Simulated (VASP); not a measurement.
# Pt in VASP: single point with PBE+D3(BJ)

Aim: the single point of Pt with PBE+D3(BJ).

Everything below comes from runs of VASP 6.6.1. Logs are shortened: lines on timing, memory, paths and dates and some standing lists are left out, and cuts for length are marked.

## (1) The cell of the first run

The cell holds a slab with vacuum, 4 atoms: a = 2.894 Å, b = 2.894 Å, c = 30.704 Å, α = 90.00°, β = 90.00°, γ = 120.00°.

## (2) Single point, PBE+D3(BJ)

Input file INCAR:

```
SYSTEM = Pt
ALGO = Normal
DIPOL = 0.5 0.5 0.333
EDIFF = 1E-6
ENCUT = 400
GGA = PE
GGA_COMPAT = .False.
IDIPOL = 3
ISIF = 2
ISMEAR = 1
IVDW = 12
LASPH = .True.
LCHARG = .False.
LDIPOL = .True.
LREAL = .False.
LWAVE = .False.
NBANDS = 28
NELM = 120
NELMDL = -8
PREC = Accurate
SIGMA = 0.1
```

Input file KPOINTS:

```
k-points
0
Gamma
  15 15 1
  0 0 0
```

Input file POSCAR:

```
Pt
1.0
    2.8939869404      0.0000000000      0.0000000000
   -1.4469934702      2.5062662086      0.0000000000
    0.0000000000      0.0000000000     30.7040492778
Pt
4
Direct
    0.0000000000      0.0000000000      0.2279829588
    0.6666666667      0.3333333333      0.2989767458
    0.3333333333      0.6666666667      0.3675380848
    0.0000000000      1.0000000000      0.4390595917
```

Potentials or basis: VASP PAW PBE potentials, release 64 (Pt).

Started as:

```
> cat potpaw_PBE.64/Pt/POTCAR > POTCAR
> mpirun -np 1 vasp_std > vasp.out
```

OUTCAR:

```text
SYSTEM = Pt
   EDIFF = 1E-6
   ENCUT = 400
   GGA = PE
   ISIF = 2
   ISMEAR = 1
   IVDW = 12
   LASPH = .True.
   LREAL = .False.
   NELM = 120
   NELMDL = -8
   PREC = Accurate
 IVDW          = 12

 ion  position               nearest neighbor table
   1  0.000  0.000  0.228-   2 2.75   2 2.75   2 2.75
   2  0.667  0.333  0.299-   3 2.69   3 2.69   3 2.69   1 2.75   1 2.75   1 2.75
   3  0.333  0.667  0.368-   2 2.69   2 2.69   2 2.69   4 2.76   4 2.76   4 2.76
   4  0.000  0.000  0.439-   3 2.76   3 2.76   3 2.76

  LATTYP: Found a hexagonal cell.
 ALAT       =     2.8939869404
 C/A-ratio  =    10.6096018780

  Lattice vectors:

 A1 = (   2.8939869404,   0.0000000000,   0.0000000000)
 A2 = (  -1.4469934702,   2.5062662086,   0.0000000000)
 A3 = (   0.0000000000,   0.0000000000,  30.7040492778)

Analysis of symmetry for initial positions (statically):
=====================================================================
 Subroutine PRICEL returns:
 Original cell was already a primitive cell.

 Routine SETGRP: Setting up the symmetry group for a
 hexagonal supercell.

 Subroutine GETGRP returns: Found  6 space group operations
 (whereof  6 operations were pure point group operations)
 out of a pool of 24 trial point group operations.

The static configuration has the point symmetry C_3v.

Analysis of symmetry for dynamics (positions and initial velocities):
=====================================================================
 Subroutine PRICEL returns:
 Original cell was already a primitive cell.

 Routine SETGRP: Setting up the symmetry group for a
 hexagonal supercell.

 Subroutine GETGRP returns: Found  6 space group operations
 (whereof  6 operations were pure point group operations)
 out of a pool of 24 trial point group operations.

The dynamic configuration has the point symmetry C_3v.

 Subroutine INISYM returns: Found  6 space group operations
 (whereof  6 operations are pure point group operations),
 and found     1 'primitive' translations

----------------------------------------------------------------------------------------

                                     Primitive cell

  volume of cell :     222.6996

  direct lattice vectors                    reciprocal lattice vectors
     2.893986940  0.000000000  0.000000000     0.345544061  0.199499957  0.000000000
    -1.446993470  2.506266209  0.000000000     0.000000000  0.398999913  0.000000000
     0.000000000  0.000000000 30.704049278     0.000000000  0.000000000  0.032568994

  length of vectors
     2.893986940  2.893986940 30.704049278     0.398999913  0.398999913  0.032568994

  position of ions in fractional coordinates (direct lattice)
     0.000000000  0.000000000  0.227982959
     0.666666667  0.333333333  0.298976746
     0.333333333  0.666666667  0.367538085
     0.000000000  0.000000000  0.439059592

  ion indices of the primitive-cell ions
   primitive index   ion index
                 1           1
                 2           2
                 3           3
                 4           4

----------------------------------------------------------------------------------------

 KPOINTS: k-points

Automatic generation of k-mesh.
 Grid dimensions read from file:
 generate k-points for:   15   15    1

 Generating k-lattice:

  Cartesian coordinates                     Fractional coordinates (reciprocal lattice)
     0.023036271  0.013299997  0.000000000     0.066666667  0.000000000  0.000000000
     0.000000000  0.026599994  0.000000000     0.000000000  0.066666667  0.000000000
     0.000000000  0.000000000  0.032568994     0.000000000  0.000000000  1.000000000

  Length of vectors
     0.026599994  0.026599994  0.032568994

  Shift w.r.t. Gamma in fractional coordinates (k-lattice)
     0.000000000  0.000000000  0.000000000

 Subroutine IBZKPT returns following result:
 ===========================================

 Found     27 irreducible k-points:

 Following reciprocal coordinates:
            Coordinates               Weight
  0.000000  0.000000  0.000000      1.000000
  0.066667 -0.000000  0.000000      6.000000
  0.133333 -0.000000  0.000000      6.000000
  0.200000 -0.000000  0.000000      6.000000
  0.266667 -0.000000  0.000000      6.000000
  0.333333  0.000000  0.000000      6.000000
[... 16 lines left out ...]
  0.333333  0.200000  0.000000     12.000000
  0.400000  0.200000  0.000000      6.000000
 [... further k-points ...]
   k-points           NKPTS =     27   k-points in BZ     NKDIM =     27   number of bands    NBANDS=     28
   number of dos      NEDOS =    301   number of ions     NIONS =      4
   total plane-waves  NPLWV =  80000
   dimension x,y,z NGX =    20 NGY =   20 NGZ =  200
   dimension x,y,z NGXF=    40 NGYF=   40 NGZF=  400
   ions per type =               4
   NGX,Y,Z   is equivalent  to a cutoff of  11.49, 11.49, 10.83 a.u.
   NGXF,Y,Z  is equivalent  to a cutoff of  22.98, 22.98, 21.66 a.u.
 SYSTEM =  Pt
   PREC   = accura    normal or accurate (medium, high low for compatibility)
   ISTART =      0    job   : 0-new  1-cont  2-samecut
   ICHARG =      2    charge: 1-file 2-atom 10-const
   ISPIN  =      1    spin polarized calculation?
   LNONCOLLINEAR =      F non collinear calculations
   LSORBIT =      F    spin-orbit coupling
   LASPH  =      T    aspherical Exc in radial PAW
   ENCUT  =  400.0 eV  29.40 Ry    5.42 a.u.   4.72  4.72 50.07*2*pi/ulx,y,z
   NELM   =    120;   NELMIN=  2; NELMDL= -8     # of ELM steps
   EDIFF  = 0.1E-05   stopping-criterion for ELM
   LREAL  =      F    real-space projection
   EDIFFG = 0.1E-04   stopping-criterion for IOM
   NSW    =      0    number of steps for IOM
   IBRION =     -1    ionic relax: 0-MD 1-quasi-New 2-CG
   NFREE  =      0    steps in history (QN), initial steepest desc. (CG)
   ISIF   =      2    stress and relaxation
   ISYM   =      2    0-nonsym 1-usesym 2-fastsym
   POTIM  = 0.5000    time-step for ionic-motion
   TEBEG  =    0.0;   TEEND  =   0.0 temperature during run
   PSTRESS=    0.0 pullay stress
   NELECT =      40.0000    total number of electrons
   NUPDOWN=      -1.0000    fix difference up-down
   EMIN   =  10.00;   EMAX   =-10.00  energy-range for DOS
   EFERMI =   0.00;   METHOD = LEGACY
   ISMEAR =     1;   SIGMA  =   0.10  broadening in eV -4-tet -1-fermi 0-gaus
   EFERMI_NEDOS =   21; number of points for ismear=-14 and -15
   IALGO  =     38    algorithm
   IMIX   =      4    mixing-type and parameters
     AMIX     =   0.40;   BMIX     =  1.00
     AMIX_MAG =   1.60;   BMIX_MAG =  1.00
  volume/ion in A,a.u.               =      55.67       375.71
  Fermi-wavevector in a.u.,A,eV,Ry     =   0.923680  1.745503 11.608291  0.853185
  Thomas-Fermi vector in A             =   2.049343
   LORBIT       =      0    0 simple, 1 ext, 2 COOP (PROOUT), +10 PAW based schemes
   GGA     = PE    functional components
   LHFCALC =     F    Hartree Fock is set to
   AEXX    =    0.0000 exact exchange contribution
   IVDW    =    12    specifies the selected vdW correction
   LEPSILON=     F    determine dielectric tensor
   LRPA    =     F    only Hartree local field effects (RPA)
 non-spin polarized calculation
 Methfessel and Paxton  Order N= 1 SIGMA  =   0.10
  energy-cutoff  :      400.00
  volume of cell :      222.70
 maximum number of plane-waves:      4097
 NGX is ok and might be reduce to    20

 dipolmoment           0.000000      0.000000     -0.000837 electrons x Angstroem

 number of electron      40.0000005 magnetization

 dipolmoment           0.000000      0.000000      0.000150 electrons x Angstroem

 Free energy of the ion-electron system (eV)
  ---------------------------------------------------
  ext. energy  EPLUGINS =         0.00000000
  ---------------------------------------------------
  free energy    TOTEN  =       -22.79841179 eV

  energy without entropy =      -22.79802882  energy(sigma->0) =      -22.79828413

 E-fermi :  -1.0376     XC(G=0):  -4.3730

 val. band max:       -1.0454461265   @ k =   0.3333   0.0667   0.0000
 cond. band min:      -1.0374306230   @ k =   0.2000   0.2000   0.0000
 fundamental gap:      0.0080155035
 Fermi energy:        -1.0375842780

 k-point     1 :       0.0000    0.0000    0.0000
  band No.  band energies     occupation
      1     -10.2473      2.00000
      2      -8.6523      2.00000
      3      -7.5343      2.00000
      4      -7.4168      2.00000
      5      -4.7751      2.00000
      6      -4.7751      2.00000
[... 20 lines left out ...]
     27       4.3095      0.00000
     28       4.7788      0.00000

 k-point     2 :       0.0667   -0.0000    0.0000
  band No.  band energies     occupation
      1     -10.1095      2.00000
      2      -8.5215      2.00000
      3      -7.4172      2.00000
      4      -7.2834      2.00000
      5      -4.9371      2.00000
      6      -4.7310      2.00000
[... 20 lines left out ...]
     27       4.4210      0.00000
     28       4.8898      0.00000

 k-point     3 :       0.1333   -0.0000    0.0000
  band No.  band energies     occupation
      1      -9.7116      2.00000
      2      -8.1560      2.00000
      3      -7.1008      2.00000
      4      -6.9145      2.00000
      5      -5.2439      2.00000
      6      -4.9357      2.00000
[... 20 lines left out ...]
     27       4.7558      0.00000
     28       5.2237      0.00000

 k-point     4 :       0.2000   -0.0000    0.0000
  band No.  band energies     occupation
      1      -9.1093      2.00000
      2      -7.6628      2.00000
      3      -6.7406      2.00000
      4      -6.4222      2.00000
      5      -5.5808      2.00000
      6      -5.1718      2.00000
[... 578 lines left out ...]
     27       6.7532      0.00000
     28       7.4988      0.00000

 k-point    23 :       0.3333    0.2000    0.0000
  band No.  band energies     occupation
      1      -6.9487      2.00000
      2      -6.8543      2.00000
      3      -6.3561      2.00000
      4      -5.9982      2.00000
      5      -5.6623      2.00000
      6      -5.3975      2.00000
[... 20 lines left out ...]
     27       6.1628      0.00000
     28       7.0231      0.00000

 k-point    24 :       0.4000    0.2000    0.0000
  band No.  band energies     occupation
      1      -6.9182      2.00000
      2      -6.8962      2.00000
      3      -6.3809      2.00000
      4      -5.8894      2.00000
      5      -5.7980      2.00000
      6      -5.4199      2.00000
[... 20 lines left out ...]
     27       6.2296      0.00000
     28       6.3851      0.00000

 [... further k-points ...]

------------------------ aborting loop because EDIFF is reached ----------------------------------------

 vacuum level on the upper side and lower side of the slab       (xc-potential included)        -0.005        -0.009

 Edisp (eV)   -2.18773

 E8    (eV) :    -1.0406

  FORCE on cell =-STRESS in cart. coord.  units (eV):
  Direction    XX          YY          ZZ          XY          YZ          ZX
  --------------------------------------------------------------------------------------
  -------------------------------------------------------------------------------------
  Total      -7.63437    -7.63437    -0.22230     0.00000     0.00000     0.00000
  in kB     -54.92426   -54.92426    -1.59933     0.00000     0.00000     0.00000
  external pressure =      -37.15 kB  Pullay stress =        0.00 kB

 VOLUME and BASIS-vectors are now :
 -----------------------------------------------------------------------------
  energy-cutoff  :      400.00
  volume of cell :      222.70
      direct lattice vectors                 reciprocal lattice vectors
     2.893986940  0.000000000  0.000000000     0.345544061  0.199499957  0.000000000
    -1.446993470  2.506266209  0.000000000     0.000000000  0.398999913  0.000000000
     0.000000000  0.000000000 30.704049278     0.000000000  0.000000000  0.032568994

 POSITION                                       TOTAL-FORCE (eV/Angst)
 -----------------------------------------------------------------------------------
      0.00000      0.00000      7.00000        -0.000000     -0.000000      0.004732
      1.44699      0.83542      9.17980         0.000000      0.000000     -0.041646
     -0.00000      1.67084     11.28491        -0.000000      0.000000      0.140773
      0.00000      0.00000     13.48091        -0.000000     -0.000000     -0.103858
 -----------------------------------------------------------------------------------
    total drift:                               -0.000000      0.000000      0.000372

  FREE ENERGIE OF THE ION-ELECTRON SYSTEM (eV)
  ---------------------------------------------------
  free  energy   TOTEN  =       -24.9861389202 eV

  energy  without entropy=      -24.9857559537  energy(sigma->0) =      -24.98601126

 vacuum level on the upper side and lower side of the slab         4.502         4.498
```

It took 4.6 min on 1 thread of Intel Xeon 8481C, shared host; peak memory 0.31 GiB.

What came out:

| Item | Value |
| --- | --- |
| Free energy | -24.9861 eV |
| Largest force | 0.141 eV/Å |
| Band gap on the k mesh | zero (bands 20 and 21 overlap by 1.30 eV) |
| Dispersion energy per atom | -0.547 eV |

Forces on the atoms (eV/Å):
```
Pt   0.000  0.000  0.005
Pt   0.000  0.000 -0.042
Pt   0.000  0.000  0.141
Pt   0.000  0.000 -0.104
```

Caveat: spin-orbit coupling is left out, which moves the levels of the heavy elements.
